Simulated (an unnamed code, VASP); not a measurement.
## SnTe: VASP beside the unnamed code

Contents of INCAR:

```
  PREC = Accurate
  ENCUT = 520
  EDIFF = 1E-7
  ISMEAR = 0
  SIGMA = 0.03
  LREAL = False
  LASPH = True
  NELM = 100
  ALGO = Normal
  ISIF = 2
  LWAVE = False
  LCHARG = True
  LELF = True
  LVHAR = True
  NBANDS = 17
```

The input KPOINTS:

```
regular mesh
0
Gamma
  10 10 10
```

POSCAR

```
SnTe
1.0
    0.0000000000      3.0822275710      3.1912212004
    3.0822275710      0.0000000000      3.1912212004
    3.0822275710      3.0822275710      0.0000000000
Sn Te
1 1
Direct
    0.0272561802     -0.0272561802     -0.0272561802
    0.4746427810      0.5253572190      0.5253572190
```

Input for the unnamed code:

```yaml
crystal:
  lattice:
    - [0.0, 3.082227571, 3.1912212004]
    - [3.082227571, 0.0, 3.1912212004]
    - [3.082227571, 3.082227571, 0.0]
  atoms:
    - { symbol: Sn, position: [0.0272561802, -0.0272561802, -0.0272561802] }
    - { symbol: Te, position: [0.474642781, 0.525357219, 0.525357219] }
basis:
  ecutwfc: 420
kpoints:
  mp_grid: { grid: [10, 10, 10] }
hamiltonian:
  xc: lda
  pseudopotentials: { kind: paw }
scf:
  occupations: { method: gaussian, width: 0.03 }
output:
  forces: true
  stress: true
  eigenvalues: true
```

Change from the starting cell: mode 4 frozen in at -0.170 Å, strain +e along z and -e/2 along x and y +0.0233.

Alike in both runs: task single point; functional LDA; k mesh 10 × 10 × 10; occupations gaussian, width 0.03 eV; no spin polarisation.

|  | VASP | unnamed code |
| --- | --- | --- |
| version | VASP 6.6.1 | unnamed code |
| potentials or method | VASP PAW LDA potentials, release 64 (Sn_d, Te) | scalar-relativistic, plane waves, PAW |
| plane-wave cutoff (eV) | 520 | 420 |
| valence electrons in the cell | 20 | 30 |

```csv
,VASP,unnamed code,unnamed code less VASP
gap on the k mesh at the Fermi level (eV),0.57,0.58,+0.017
least direct gap on the mesh (eV),0.67,0.69,+0.014
pressure (GPa),2.0,1.9,-0.09
"traceless stress, the component that is largest in VASP (GPa)",4.60,4.55,-0.053
rms of the force components (eV/Å),0.503,0.488,-0.0144
```

LDA's correlation is that of Perdew and Zunger in VASP and of Perdew and Wang (1992) in the unnamed code. Atom by atom the forces differ by 0.014 eV/Å (rms over components). VASP's potentials hold 20 valence electrons a cell and the unnamed code's 30, so a difference there can come from the potentials and not from the codes.

Neither program's run includes spin-orbit coupling.

Run times:

|  | VASP | unnamed code |
| --- | --- | --- |
| wall time | not given | 35 s |
| run on | 1 core | 1 thread |
| processor | Intel Xeon 6975P-C (Granite Rapids) | Arm Neoverse N1 |
| launch command | `mpirun -np 1 vasp_std > vasp.out` | `dft run input.yaml --threads 1 --pin off --max-ram 2048MiB --backend cpu --events-out ev --progress --plain --runs-dir out` |

Each time is that of a single run on a host shared with other jobs, which can slow it. A run may also have computed things that aren't shown. The unnamed code was a development build. These times show the scale of the cost.
